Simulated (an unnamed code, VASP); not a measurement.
## Si: VASP beside the unnamed code

The input INCAR:

```
SYSTEM = Si
PREC = Accurate ; ENCUT = 520
EDIFF = 1E-6 ; ISMEAR = 0
SIGMA = 0.15 ; LREAL = .False.
LASPH = .True. ; NELM = 60
ALGO = Normal ; ISIF = 2
LWAVE = .False. ; LCHARG = .True.
GGA = CA ; LELF = .True.
LVHAR = .True. ; NBANDS = 11
```

Contents of KPOINTS:

```
regular mesh
0
Gamma
  26 26 26
  0 0 0
```

POSCAR

```
Si
1.0
   -2.4419758376      2.4419758376      1.2726667549
    2.4419758376     -2.4419758376      1.2726667549
    2.4419758376      2.4419758376     -1.2726667549
Si
2
Direct
    0.2500000000      0.7500000000      0.5000000000
    0.5000000000      0.5000000000      0.0000000000
```

Input for the unnamed code:

```yaml
crystal:
  lattice:
    - [-2.4419758376, 2.4419758376, 1.2726667549]
    - [2.4419758376, -2.4419758376, 1.2726667549]
    - [2.4419758376, 2.4419758376, -1.2726667549]
  atoms:
    - { symbol: Si, position: [0.25, 0.75, 0.5] }
    - { symbol: Si, position: [0.5, 0.5, 0.0] }
basis:
  ecutwfc: 420
kpoints:
  mp_grid: { grid: [26, 26, 26] }
hamiltonian:
  xc: lda
scf:
  occupations: { method: gaussian, width: 0.15 }
output:
  forces: true
  stress: true
  eigenvalues: true
```

Change from the starting cell: strain +0.025 along x and y, -0.025 along z, atoms carried along.

Alike in both runs: task single point; functional LDA; k mesh 26 × 26 × 26; occupations gaussian, width 0.15 eV; no spin polarisation.

```csv
,VASP,unnamed code
version,VASP 6.6.1,unnamed code
potentials or method,"VASP PAW LDA potentials, release 64 (Si)","scalar-relativistic, plane waves, PAW"
plane-wave cutoff (eV),520,420
valence electrons in the cell,8,8
```

|  | VASP | unnamed code | unnamed code less VASP |
| --- | --- | --- | --- |
| gap on the k mesh at the Fermi level (eV) | none | none | - |
| pressure (GPa) | -2.6 | -2.7 | -0.07 |
| traceless stress, the component that is largest in VASP (GPa) | 4.14 | 4.11 | -0.024 |

LDA's correlation is that of Perdew and Zunger in VASP and of Perdew and Wang (1992) in the unnamed code. A gap of «none» marks a metal or a gap that the smearing closes.

Time and hardware:

|  | VASP | unnamed code |
| --- | --- | --- |
| wall time | not given | 8.7 s |
| run on | 1 core | 2 threads |
| processor | Intel Xeon 6975P-C (Granite Rapids) | virtual AMD Turin (Zen 5) |
| launch command | `mpirun -np 1 vasp_std > vasp.out` | `dft run input.yaml --threads 2 --pin off --max-ram 5120MiB --backend cpu --events-out ev --progress --plain --runs-dir out` |

Each time is that of a single run on a host shared with other jobs, which can slow it. A run may also have computed things that aren't shown. The unnamed code was a development build. These times show the scale of the cost.
